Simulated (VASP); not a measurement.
Cr:

```
CELL_PARAMETERS angstrom
-1.39425 1.39425 1.39425
1.39425 -1.39425 1.39425
1.39425 1.39425 -1.39425
ATOMIC_POSITIONS crystal
Cr 0.00000 0.00000 0.00000
```

Base run:

- Program: VASP 6.6.1
- Functional: LDA
- Potentials or basis: VASP PAW LDA potentials, release 64 (Cr_pv)
- Cutoff: 500 eV
- k mesh: 16 × 16 × 16
- Occupations: methfessel-paxton, width 1 eV
- Spin: no spin polarisation

Its results: band gap on the k mesh zero (bands 6 and 7 overlap by 3.70 eV); pressure -2.2 GPa.

Problem. The run is repeated on the same cell with these changes: occupations from methfessel-paxton, width 1 eV to methfessel-paxton, width 0.1 eV. What comes out?

Solution. Band gap on the k mesh zero (bands 6 and 7 overlap by 3.70 eV); pressure -0.1 GPa.

Caveats: an empty level that is flat over the whole mesh can mark a ghost state of the potentials, or a narrow d or f band; the run has no spin polarisation; so wide a smearing shifts energies and pressures (at least some runs).

Run times: of two timed runs behind this (LDA single point), the shorter took 30 s of wall time and the longer 32 s, on one MPI rank of AMD EPYC 7R13. Launch command: `mpirun -np 1 vasp_std > vasp.out`. The machines were shared with other jobs.
